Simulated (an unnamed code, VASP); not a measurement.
One calculation of Ag, two programs

```
Ag
1.0
     2.69560    0.00000    0.00000
    -1.34780    2.33446    0.00000
     0.00000    0.00000    4.40680
Ag
2
Direct
  0.33333 0.66667 0.25000
  0.66667 0.33333 0.75000
```

Change from the starting cell: strain -0.080 along x and y, -0.080 along z, atoms carried along.

Alike in both runs: task single point; functional r2SCAN; k mesh 18 × 18 × 10; occupations gaussian, width 0.15 eV; no spin polarisation.

```csv
,VASP,unnamed code
version,VASP 6.6.1,unnamed code
potentials or method,"VASP PAW PBE potentials, release 64 (Ag)","scalar-relativistic, plane waves, PAW"
plane-wave cutoff (eV),520,500
valence electrons in the cell,22,38
```

VASP gave:

* gap on the k mesh at the Fermi level (eV): none
* pressure (GPa): 43.8
* traceless stress, the component that is largest in VASP (GPa): -0.04

Task: Estimate the unnamed code's values.

Result: gap on the k mesh at the Fermi level (eV): none; pressure (GPa): 42.9; traceless stress, the component that is largest in VASP (GPa): -0.05.

VASP's potentials were made for PBE, not for r2SCAN. A gap of «none» marks a metal or a gap that the smearing closes. Both programs put the cell under a high pressure, so it lies far from rest at this level. VASP's potentials hold 22 valence electrons a cell and the unnamed code's 38, so a difference there can come from the potentials and not from the codes.

Cost of the runs:

- unnamed code: 21 s of wall time on 1 thread of an Arm Neoverse V1, started by `dft run input.yaml --threads 1 --pin off --max-ram 2560MiB --backend cpu --events-out ev --progress --plain --runs-dir out`.

Each time is that of a single run on a shared host, so it is rough. A time includes anything else that the run computed. The unnamed code was a development build. These times show the scale of the cost.
